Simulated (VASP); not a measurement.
# InCo2N2 (C2/m) in VASP: single point with PBE+D3(BJ)

Aim: the single point of InCo2N2 with PBE+D3(BJ).

Everything below comes from runs of VASP 6.6.1. Logs are shortened: lines on timing, memory, paths and dates and some standing lists are left out, and cuts for length are marked.

### Step 1. The cell of the first run

It takes space group C2/m (No. 12, monoclinic). The conventional cell has a = 5.452 Å, b = 3.161 Å, c = 7.793 Å, α = 90.00°, β = 104.51°, γ = 90.00°. Within 3.9 Å of In (site symmetry 2/m) lie 2 Co at 2.96 Å and 6 In at 3.15 to 3.16 Å and 6 N at 3.16 to 3.22 Å. Co (site symmetry m) has 4 N at 1.85 to 1.99 Å and 3 Co at 2.44 to 2.45 Å within 2.5 Å. N (site symmetry m) has 4 Co at 1.85 to 1.99 Å within 2.5 Å.

### Step 2. Single point, PBE+D3(BJ), collinear spin

The input, INCAR:

```
  PREC = Accurate
  ENCUT = 600
  EDIFF = 1E-6
  ISMEAR = 0
  SIGMA = 0.1
  LREAL = F
  LASPH = T
  NELM = 200
  ALGO = Normal
  ISIF = 2
  LWAVE = F
  LCHARG = F
  ISPIN = 2
  MAGMOM = 0.02 0.06 0.06 0.01 0.01
  LORBIT = 11
  LMAXMIX = 4
  GGA = PE
  IVDW = 12
  NBANDS = 32
  GGA_COMPAT = F
```

The input, KPOINTS:

```
regular mesh
0
Gamma
  2 2 1
```

The input, POSCAR:

```
InCo2N2
1.0
    2.7259591304     -1.5805455775      0.0000000000
    2.7259591304      1.5805455775      0.0000000000
   -1.9522687403      0.0000000000      7.5446777696
In Co N
1 2 2
Direct
    0.5000000000      0.5000000000      0.5000000000
    0.3726610000      0.3726610000      0.1081050000
    0.6273390000      0.6273390000      0.8918950000
    0.2773840000      0.2773840000      0.8449930000
    0.7226160000      0.7226160000      0.1550070000
```

Potentials or basis: VASP PAW PBE potentials, release 64 (In_d, Co, N).

Run with:

```sh
$ cat potpaw_PBE.64/In_d/POTCAR potpaw_PBE.64/Co/POTCAR potpaw_PBE.64/N/POTCAR > POTCAR
$ mpirun -np 1 vasp_std > vasp.out
```

OUTCAR:

```text
PREC = Accurate
   ENCUT = 600
   EDIFF = 1E-6
   ISMEAR = 0
   LREAL = F
   LASPH = T
   NELM = 200
   ISIF = 2
   ISPIN = 2
   LORBIT = 11
   GGA = PE
   IVDW = 12
 IVDW          = 12

 ion  position               nearest neighbor table
   1  0.500  0.500  0.500-   2 2.96   3 2.96
   2  0.373  0.373  0.108-   5 1.85   5 1.86   5 1.86   4 1.99   3 2.44   3 2.45   3 2.45   1 2.96

   3  0.627  0.627  0.892-   4 1.85   4 1.86   4 1.86   5 1.99   2 2.44   2 2.45   2 2.45   1 2.96

   4  0.277  0.277  0.845-   3 1.85   3 1.86   3 1.86   2 1.99
   5  0.723  0.723  0.155-   2 1.85   2 1.86   2 1.86   3 1.99

  LATTYP: Found a base centered monoclinic cell.
 ALAT       =     5.4519182608
 B/A-ratio  =     0.5798126464
 C/A-ratio  =     1.4294365273
 COS(beta)  =    -0.2505101856

  Lattice vectors:

 A1 = (   2.7259591304,  -1.5805455775,   0.0000000000)
 A2 = (   2.7259591304,   1.5805455775,   0.0000000000)
 A3 = (  -1.9522687403,   0.0000000000,   7.5446777696)

Analysis of symmetry for initial positions (statically):
=====================================================================
 Subroutine PRICEL returns:
 Original cell was already a primitive cell.

 Routine SETGRP: Setting up the symmetry group for a
 base centered monoclinic supercell.

 Subroutine GETGRP returns: Found  4 space group operations
 (whereof  4 operations were pure point group operations)
 out of a pool of  4 trial point group operations.

The static configuration has the point symmetry C_2h.

Analysis of symmetry for dynamics (positions and initial velocities):
=====================================================================
 Subroutine PRICEL returns:
 Original cell was already a primitive cell.

 Routine SETGRP: Setting up the symmetry group for a
 base centered monoclinic supercell.

 Subroutine GETGRP returns: Found  4 space group operations
 (whereof  4 operations were pure point group operations)
 out of a pool of  4 trial point group operations.

The dynamic configuration has the point symmetry C_2h.

Analysis of structural, dynamic, and magnetic symmetry:
=====================================================================
 Subroutine PRICEL returns:
 Original cell was already a primitive cell.

 Routine SETGRP: Setting up the symmetry group for a
 base centered monoclinic supercell.

 Subroutine GETGRP returns: Found  4 space group operations
 (whereof  4 operations were pure point group operations)
 out of a pool of  4 trial point group operations.

The overall configuration has the point symmetry C_2h.

 Subroutine INISYM returns: Found  4 space group operations
 (whereof  4 operations are pure point group operations),
 and found     1 'primitive' translations

----------------------------------------------------------------------------------------

                                     Primitive cell

  volume of cell :      65.0125

  direct lattice vectors                    reciprocal lattice vectors
     2.725959130 -1.580545577  0.000000000     0.183421679 -0.316346461  0.047462386
     2.725959130  1.580545577  0.000000000     0.183421679  0.316346461  0.047462386
    -1.952268740  0.000000000  7.544677770     0.000000000  0.000000000  0.132543765

  length of vectors
     3.151028007  3.151028007  7.793171106     0.368742829  0.368742829  0.132543765

  position of ions in fractional coordinates (direct lattice)
     0.500000000  0.500000000  0.500000000
     0.372661000  0.372661000  0.108105000
     0.627339000  0.627339000  0.891895000
     0.277384000  0.277384000  0.844993000
     0.722616000  0.722616000  0.155007000

  ion indices of the primitive-cell ions
   primitive index   ion index
                 1           1
                 2           2
                 3           3
                 4           4
                 5           5

----------------------------------------------------------------------------------------

 KPOINTS: regular mesh

Automatic generation of k-mesh.
 Grid dimensions read from file:
 generate k-points for:    2    2    1

 Generating k-lattice:

  Cartesian coordinates                     Fractional coordinates (reciprocal lattice)
     0.091710839 -0.158173231  0.023731193     0.500000000 -0.000000000  0.000000000
     0.091710839  0.158173231  0.023731193    -0.000000000  0.500000000  0.000000000
     0.000000000  0.000000000  0.132543765     0.000000000  0.000000000  1.000000000

  Length of vectors
     0.184371414  0.184371414  0.132543765

  Shift w.r.t. Gamma in fractional coordinates (k-lattice)
     0.000000000  0.000000000  0.000000000

 Subroutine IBZKPT returns following result:
 ===========================================

 Found      3 irreducible k-points:

 Following reciprocal coordinates:
            Coordinates               Weight
  0.000000  0.000000  0.000000      1.000000
  0.500000 -0.000000 -0.000000      2.000000
  0.500000  0.500000 -0.000000      1.000000
   k-points           NKPTS =      3   k-points in BZ     NKDIM =      3   number of bands    NBANDS=     32
   number of dos      NEDOS =    301   number of ions     NIONS =      5
   total plane-waves  NPLWV =  50176
   dimension x,y,z NGX =    28 NGY =   28 NGZ =   64
   dimension x,y,z NGXF=    56 NGYF=   56 NGZF=  128
   ions per type =               1   2   2
   NGX,Y,Z   is equivalent  to a cutoff of  14.77, 14.77, 13.65 a.u.
   NGXF,Y,Z  is equivalent  to a cutoff of  29.55, 29.55, 27.31 a.u.
 SYSTEM =  unknown system
   PREC   = accura    normal or accurate (medium, high low for compatibility)
   ISTART =      0    job   : 0-new  1-cont  2-samecut
   ICHARG =      2    charge: 1-file 2-atom 10-const
   ISPIN  =      2    spin polarized calculation?
   LNONCOLLINEAR =      F non collinear calculations
   LSORBIT =      F    spin-orbit coupling
   LASPH  =      T    aspherical Exc in radial PAW
   ENCUT  =  600.0 eV  44.10 Ry    6.64 a.u.   6.29  6.29 15.56*2*pi/ulx,y,z
   NELM   =    200;   NELMIN=  2; NELMDL= -5     # of ELM steps
   EDIFF  = 0.1E-05   stopping-criterion for ELM
   LREAL  =      F    real-space projection
   EDIFFG = 0.1E-04   stopping-criterion for IOM
   NSW    =      0    number of steps for IOM
   IBRION =     -1    ionic relax: 0-MD 1-quasi-New 2-CG
   NFREE  =      0    steps in history (QN), initial steepest desc. (CG)
   ISIF   =      2    stress and relaxation
   ISYM   =      2    0-nonsym 1-usesym 2-fastsym
   POTIM  = 0.5000    time-step for ionic-motion
   TEBEG  =    0.0;   TEEND  =   0.0 temperature during run
   PSTRESS=    0.0 pullay stress
   NELECT =      41.0000    total number of electrons
   NUPDOWN=      -1.0000    fix difference up-down
   EMIN   =  10.00;   EMAX   =-10.00  energy-range for DOS
   EFERMI =   0.00;   METHOD = LEGACY
   ISMEAR =     0;   SIGMA  =   0.10  broadening in eV -4-tet -1-fermi 0-gaus
   EFERMI_NEDOS =   21; number of points for ismear=-14 and -15
   IALGO  =     38    algorithm
   IMIX   =      4    mixing-type and parameters
     AMIX     =   0.40;   BMIX     =  1.00
     AMIX_MAG =   1.60;   BMIX_MAG =  1.00
  volume/ion in A,a.u.               =      13.00        87.75
  Fermi-wavevector in a.u.,A,eV,Ry     =   1.403903  2.652992 26.816316  1.970944
  Thomas-Fermi vector in A             =   2.526518
   LORBIT       =     11    0 simple, 1 ext, 2 COOP (PROOUT), +10 PAW based schemes
   GGA     = PE    functional components
   LHFCALC =     F    Hartree Fock is set to
   AEXX    =    0.0000 exact exchange contribution
   IVDW    =    12    specifies the selected vdW correction
   LEPSILON=     F    determine dielectric tensor
   LRPA    =     F    only Hartree local field effects (RPA)
 spin polarized calculation
 Gauss-broadening in eV      SIGMA  =   0.10
  energy-cutoff  :      600.00
  volume of cell :       65.01
 maximum number of plane-waves:      2180
 NGX is ok and might be reduce to    28

 number of electron      41.0000003 magnetization       0.1921238

 Free energy of the ion-electron system (eV)
  ---------------------------------------------------
  ext. energy  EPLUGINS =         0.00000000
  ---------------------------------------------------
  free energy    TOTEN  =       -32.31722336 eV

  energy without entropy =      -32.28794749  energy(sigma->0) =      -32.30258542

 E-fermi :   6.8037     XC(G=0): -11.4531

 val. band max:        6.7596850516   @ k =   0.5000  -0.0000  -0.0000
 cond. band min:       6.8119417420   @ k =   0.5000   0.5000  -0.0000
 fundamental gap:      0.0522566904
 Fermi energy:         6.8036548195

 spin component 1

 k-point     1 :       0.0000    0.0000    0.0000
  band No.  band energies     occupation
      1      -9.5124      1.00000
      2      -8.4313      1.00000
      3      -6.5974      1.00000
      4      -6.3121      1.00000
      5      -6.3015      1.00000
      6      -6.1843      1.00000
[... 94 lines left out ...]
     31      17.9237      0.00000
     32      19.4176      0.00000
 Fermi energy:         6.8036548195

 spin component 2

 k-point     1 :       0.0000    0.0000    0.0000
  band No.  band energies     occupation
      1      -9.4925      1.00000
      2      -8.4107      1.00000
      3      -6.5907      1.00000
      4      -6.3067      1.00000
      5      -6.2932      1.00000
      6      -6.1776      1.00000
[... 94 lines left out ...]
     31      17.9484      0.00000
     32      19.4427      0.00000

------------------------ aborting loop because EDIFF is reached ----------------------------------------

 Edisp (eV)   -1.34666

 E8    (eV) :    -0.5640

  FORCE on cell =-STRESS in cart. coord.  units (eV):
  Direction    XX          YY          ZZ          XY          YZ          ZX
  --------------------------------------------------------------------------------------
  -------------------------------------------------------------------------------------
  Total      -1.96277    -3.23841    -6.06860     0.00000     0.00000     0.60045
  in kB     -48.37078   -79.80779  -149.55541     0.00000     0.00000    14.79759
  external pressure =      -92.58 kB  Pullay stress =        0.00 kB

 VOLUME and BASIS-vectors are now :
 -----------------------------------------------------------------------------
  energy-cutoff  :      600.00
  volume of cell :       65.01
      direct lattice vectors                 reciprocal lattice vectors
     2.725959130 -1.580545577  0.000000000     0.183421679 -0.316346461  0.047462386
     2.725959130  1.580545577  0.000000000     0.183421679  0.316346461  0.047462386
    -1.952268740  0.000000000  7.544677770     0.000000000  0.000000000  0.132543765

 POSITION                                       TOTAL-FORCE (eV/Angst)
 -----------------------------------------------------------------------------------
      1.74982      0.00000      3.77234         0.000000      0.000000      0.000000
      1.82067      0.00000      0.81562        -0.430797      0.000000      1.456256
      1.67898      0.00000      6.72906         0.430797      0.000000     -1.456256
     -0.13738      0.00000      6.37520         0.059346      0.000000      0.986485
      3.63703      0.00000      1.16948        -0.059346      0.000000     -0.986485
 -----------------------------------------------------------------------------------
    total drift:                               -0.000000     -0.000000      0.000000

  FREE ENERGIE OF THE ION-ELECTRON SYSTEM (eV)
  ---------------------------------------------------
  free  energy   TOTEN  =       -33.6638825062 eV

  energy  without entropy=      -33.6346066338  energy(sigma->0) =      -33.64924457

 total charge

# of ion       s       p       d       tot
------------------------------------------
    1        0.831   0.631   9.851  11.313
    2        0.459   0.688   7.440   8.587
    3        0.459   0.688   7.440   8.587
    4        1.274   2.316   0.000   3.590
    5        1.274   2.316   0.000   3.590
--------------------------------------------------
tot          4.298   6.639  24.731  35.668

 magnetization (x)

# of ion       s       p       d       tot
------------------------------------------
    1        0.019  -0.002   0.001   0.018
    2        0.000   0.005   0.063   0.068
    3        0.000   0.005   0.063   0.068
    4        0.001   0.009   0.000   0.010
    5        0.001   0.009   0.000   0.010
--------------------------------------------------
tot          0.021   0.026   0.127   0.174
```

Wall time 64 s (1 thread of Intel Xeon (Emerald Rapids), shared host); peak memory 0.26 GiB.

What came out:

```yaml
Free_energy: -33.6639 eV
Pressure: -9.3 GPa
Largest_force: 1.519 eV/Å
Net_moment: 0.19 μB per cell
Site_moments: In +0.02; Co +0.07; N +0.01 μB
Valence_electrons_inside_the_program's_atomic_spheres: In 11.31; Co 8.59; N 3.59
Dispersion_energy_per_atom: -0.269 eV
```

Forces in eV/Å, atoms in the order of the input:
```
In   0.000  0.000  0.000
Co  -0.431  0.000  1.456
Co   0.431  0.000 -1.456
N    0.059  0.000  0.986
N   -0.059  0.000 -0.986
```

Caveat: the k points lie up to 1.16 Å⁻¹ apart, too coarse for converged energies, forces and pressures; spin-orbit coupling is left out, which moves the levels of the heavy elements; forces of over 1 eV/Å act on the atoms, so gaps and moduli don't describe the material at rest. With open d or f shells a metallic result of PBE can be an artefact of self-interaction; +U or a hybrid may open a gap.
